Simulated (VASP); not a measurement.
# GaN in VASP: single point with PBE

Aim: the single point of GaN with PBE.

Program: VASP 6.6.1. These are calculated values, not measurements. Logs are shortened: lines on timing, memory, paths and dates and some standing lists are left out, and cuts for length are marked.

### 1 The cell of the first run

The typed cell holds 6 atoms: a = 3.216 Å, b = 3.216 Å, c = 8.710 Å, α = 68.33°, β = 68.33°, γ = 60.00°.

### 2 Single point, PBE

INCAR reads:

```
PREC     = Accurate       # precision mode
ENCUT    = 520            # plane-wave cutoff, eV
EDIFF    = 1E-6           # SCF threshold, eV
ISMEAR   = 0              # smearing method
SIGMA    = 0.05           # smearing width, eV
LREAL    = False          # projectors in reciprocal space
LASPH    = True           # aspherical terms in the spheres
NELM     = 80             # most SCF steps
ALGO     = Normal         # electronic algorithm
ISIF     = 2              # what is computed and relaxed
LWAVE    = False          # write WAVECAR
LCHARG   = False          # write CHGCAR
GGA      = PE             # functional
NBANDS   = 36             # bands
```

KPOINTS reads:

```
regular mesh
0
Gamma
  10 10 4
```

POSCAR reads:

```
GaN
1.0
    2.2742384928     -2.2742384928      0.0000000000
    2.2742384928      0.0000000000     -2.2742384928
    7.5809465918      3.0322421824      3.0322421824
Ga N
3 3
Direct
    0.4721736100     -0.5278263900      0.7917000000
    0.0277402767      0.0277402767      0.4583666667
    0.5833069433      0.5833069433      0.1250333333
    0.0832819433      0.0832819433      0.8750333333
    0.6388486100     -0.3611513900      0.5417000000
    0.1944152767      0.1944152767      0.2083666667
```

Potentials or basis: VASP PAW PBE potentials, release 64 (Ga_d, N).

Started as:

```bash
cat potpaw_PBE.64/Ga_d/POTCAR potpaw_PBE.64/N/POTCAR > POTCAR
mpirun -np 1 vasp_std > vasp.out
```

OUTCAR:

```text
PREC = Accurate
   ENCUT = 520
   EDIFF = 1E-6
   ISMEAR = 0
   LREAL = False
   LASPH = True
   NELM = 80
   ISIF = 2
   GGA = PE

 ion  position               nearest neighbor table
   1  0.472  0.472  0.792-   4 1.97   4 1.97   5 1.97   4 1.97
   2  0.028  0.028  0.458-   5 1.97   5 1.97   6 1.97   5 1.97
   3  0.583  0.583  0.125-   6 1.97   6 1.97   6 1.97
   4  0.083  0.083  0.875-   1 1.97   1 1.97   1 1.97
   5  0.639  0.639  0.542-   2 1.97   2 1.97   1 1.97   2 1.97
   6  0.194  0.194  0.208-   3 1.97   2 1.97   3 1.97   3 1.97

  LATTYP: Found a base centered monoclinic cell.
 ALAT       =     5.5707238608
 B/A-ratio  =     0.5773502692
 C/A-ratio  =     1.4529586677
 COS(beta)  =    -0.2293939996

  Lattice vectors:

 A1 = (   2.2742384928,  -2.2742384928,   0.0000000000)
 A2 = (   2.2742384928,   0.0000000000,  -2.2742384928)
 A3 = (   3.0324696062,   5.3064806752,   5.3064806752)

Analysis of symmetry for initial positions (statically):
=====================================================================
 Subroutine PRICEL returns:
 Original cell was already a primitive cell.

 Routine SETGRP: Setting up the symmetry group for a
 base centered monoclinic supercell.

 Subroutine GETGRP returns: Found  2 space group operations
 (whereof  2 operations were pure point group operations)
 out of a pool of  4 trial point group operations.

The static configuration has the point symmetry C_1h.

Analysis of symmetry for dynamics (positions and initial velocities):
=====================================================================
 Subroutine PRICEL returns:
 Original cell was already a primitive cell.

 Routine SETGRP: Setting up the symmetry group for a
 base centered monoclinic supercell.

 Subroutine GETGRP returns: Found  2 space group operations
 (whereof  2 operations were pure point group operations)
 out of a pool of  4 trial point group operations.

The dynamic configuration has the point symmetry C_1h.

 Subroutine INISYM returns: Found  2 space group operations
 (whereof  2 operations are pure point group operations),
 and found     1 'primitive' translations

----------------------------------------------------------------------------------------

                                     Primitive cell

  volume of cell :      70.5764

  direct lattice vectors                    reciprocal lattice vectors
     2.274238493 -2.274238493  0.000000000     0.097710362 -0.341997260  0.097710362
[... 119 lines left out ...]
   NSW    =      0    number of steps for IOM
   IBRION =     -1    ionic relax: 0-MD 1-quasi-New 2-CG
   NFREE  =      0    steps in history (QN), initial steepest desc. (CG)
   ISIF   =      2    stress and relaxation
   ISYM   =      2    0-nonsym 1-usesym 2-fastsym
   POTIM  = 0.5000    time-step for ionic-motion
   TEBEG  =    0.0;   TEEND  =   0.0 temperature during run
   PSTRESS=    0.0 pullay stress
   NELECT =      54.0000    total number of electrons
   NUPDOWN=      -1.0000    fix difference up-down
   EMIN   =  10.00;   EMAX   =-10.00  energy-range for DOS
   EFERMI =   0.00;   METHOD = LEGACY
   ISMEAR =     0;   SIGMA  =   0.05  broadening in eV -4-tet -1-fermi 0-gaus
   EFERMI_NEDOS =   21; number of points for ismear=-14 and -15
   IALGO  =     38    algorithm
   IMIX   =      4    mixing-type and parameters
     AMIX     =   0.40;   BMIX     =  1.00
     AMIX_MAG =   1.60;   BMIX_MAG =  1.00
  volume/ion in A,a.u.               =      11.76        79.38
  Fermi-wavevector in a.u.,A,eV,Ry     =   1.497337  2.829557 30.504523  2.242019
  Thomas-Fermi vector in A             =   2.609238
   LORBIT       =      0    0 simple, 1 ext, 2 COOP (PROOUT), +10 PAW based schemes
   GGA     = PE    functional components
   LHFCALC =     F    Hartree Fock is set to
   AEXX    =    0.0000 exact exchange contribution
   IVDW    =     0    specifies the selected vdW correction
   LEPSILON=     F    determine dielectric tensor
   LRPA    =     F    only Hartree local field effects (RPA)
 non-spin polarized calculation
 Gauss-broadening in eV      SIGMA  =   0.05
  energy-cutoff  :      520.00
  volume of cell :       70.58
 maximum number of plane-waves:      1923
   NGX = 11   NGY = 11   NGZ = 33

 number of electron      54.0000008 magnetization

 Free energy of the ion-electron system (eV)
  ---------------------------------------------------
  ext. energy  EPLUGINS =         0.00000000
  ---------------------------------------------------
  free energy    TOTEN  =       -35.29762778 eV

  energy without entropy =      -35.29762778  energy(sigma->0) =      -35.29762778

 E-fermi :   5.5274     XC(G=0): -11.5967

 val. band max:        5.2836983649   @ k =   0.0000   0.0000   0.0000
 cond. band min:       6.2181166690   @ k =   0.0000   0.0000   0.0000
 fundamental gap:      0.9344183041
 Fermi energy:         5.5274332070

 k-point     1 :       0.0000    0.0000    0.0000
  band No.  band energies     occupation
      1     -10.7719      2.00000
      2     -10.1110      2.00000
      3      -9.5373      2.00000
      4      -8.9289      2.00000
      5      -8.9289      2.00000
      6      -8.7870      2.00000
[... 925 lines left out ...]
     35      14.6599      0.00000
     36      15.5259      0.00000

 [... further k-points ...]

------------------------ aborting loop because EDIFF is reached ----------------------------------------

  FORCE on cell =-STRESS in cart. coord.  units (eV):
  Direction    XX          YY          ZZ          XY          YZ          ZX
  --------------------------------------------------------------------------------------
  -------------------------------------------------------------------------------------
  Total       -1.1667768     -1.1668872     -1.1668872      0.8037709      0.8029934      0.8037707
  in kB      -26.4873859    -26.4898918    -26.4898918     18.2466692     18.2290194     18.2466646
  external PRESSURE =     -26.4890565 kB  Pullay stress =       0.0000000 kB

 VOLUME and BASIS-vectors are now :
 -----------------------------------------------------------------------------
  energy-cutoff  :      520.00
  volume of cell :       70.58
      direct lattice vectors                 reciprocal lattice vectors
     2.274238493 -2.274238493  0.000000000     0.097710362 -0.341997260  0.097710362
     2.274238493  0.000000000 -2.274238493     0.097710362  0.097710362 -0.341997260
     7.580946592  3.032242182  3.032242182     0.073284604  0.073284604  0.073284604

 POSITION                                       TOTAL-FORCE (eV/Angst)
 -----------------------------------------------------------------------------------
      8.14951      1.32679      1.32679         0.016904      0.016313      0.016313
      3.60103      1.32679      1.32679         0.251141      0.251631      0.251631
      3.60103     -0.94745     -0.94745        -0.106925     -0.107234     -0.107234
      7.01239      2.46391      2.46391         0.288522      0.288834      0.288834
      7.01239      0.18967      0.18967        -0.262879     -0.262823     -0.262823
      2.46391      0.18967      0.18967        -0.186764     -0.186721     -0.186721
 -----------------------------------------------------------------------------------
    total drift:                               -0.000046     -0.000058     -0.000058

  FREE ENERGIE OF THE ION-ELECTRON SYSTEM (eV)
  ---------------------------------------------------
  free  energy   TOTEN  =       -35.2976277784 eV

  energy  without entropy=      -35.2976277784  energy(sigma->0) =      -35.29762778
```

stdout:

```text
POSCAR found type information on POSCAR GaN
 POSCAR found :  2 types and       6 ions
 scaLAPACK will be used
 -----------------------------------------------------------------------------
|                                                                             |
|           W    W    AA    RRRRR   N    N  II  N    N   GGGG   !!!           |
[... 37 lines left out ...]
|     Results are often still useful ...                                      |
|                                                                             |
 -----------------------------------------------------------------------------

 POSCAR, INCAR and KPOINTS ok, starting setup
 FFT: planning ... GRIDC
 FFT: planning ... GRID_SOFT
 FFT: planning ... GRID
 WAVECAR not read
 entering main loop
```

Wall time 6.9 min (1 thread of Intel Xeon 8259CL, shared host); peak memory 0.35 GiB.

What came out:

| Quantity | Value |
| --- | --- |
| Free energy | -35.2976 eV |
| Pressure | -2.6 GPa |
| Largest force | 0.500 eV/Å |
| Band gap on the k mesh | 0.93 eV |

Forces in eV/Å, atoms in the order of the input:
```
Ga   0.017  0.016  0.016
Ga   0.251  0.252  0.252
Ga  -0.107 -0.107 -0.107
N    0.289  0.289  0.289
N   -0.263 -0.263 -0.263
N   -0.187 -0.187 -0.187
```

Stress tensor (GPa, compression positive):
```
-2.65  1.82  1.82
 1.82 -2.65  1.82
 1.82  1.82 -2.65
```
